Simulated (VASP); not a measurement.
Write the native input for VASP 6.6.1 that does the following.

```yaml
Task: single point
Functional: LDA
Potentials_or_basis: VASP PAW LDA potentials, release 64 (P)
Cutoff: 500 eV
k_mesh: 24 × 24 × 24
Occupations: gaussian, width 0.1 eV
Spin: no spin polarisation
Dipole_correction: no
Further_INCAR_settings: ALGO = Normal; EDIFF = 1e-06; NBANDS = 8
```

The structure of P lies in POSCAR:

```
P
1.0
   -1.1966173021      1.1966173021      1.1966173021
    1.1966173021     -1.1966173021      1.1966173021
    1.1966173021      1.1966173021     -1.1966173021
P
1
Direct
    0.0000000000      0.0000000000      0.0000000000
```

This isn't the form of P at room conditions, which is orthorhombic.

The input as run:

INCAR

```
  ALGO = Normal
  EDIFF = 1E-6
  ENCUT = 500
  GGA_COMPAT = F
  ISIF = 2
  ISMEAR = 0
  LASPH = T
  LCHARG = F
  LREAL = F
  LWAVE = F
  NBANDS = 8
  NELM = 120
  PREC = Accurate
  SIGMA = 0.1
```

KPOINTS

```
k-points
0
Gamma
  24 24 24
```

Potentials or basis: VASP PAW LDA potentials, release 64 (P).

Launch:

```console
$ cat potpaw_LDA.64/P/POTCAR > POTCAR
$ mpirun -np 1 vasp_std > vasp.out
```

It gave:

```
Pressure               : 295.6 GPa
Band gap on the k mesh : zero (an odd number of electrons rules out a gap without spin polarisation)
```

Caveat: the cell stands under pressure; an odd number of electrons without spin polarisation forces a metal; a magnetic or distorted state may lie lower.

It took 9 s on 1 thread of Intel Xeon 8481C (shared host), peak memory 0.12 GiB.
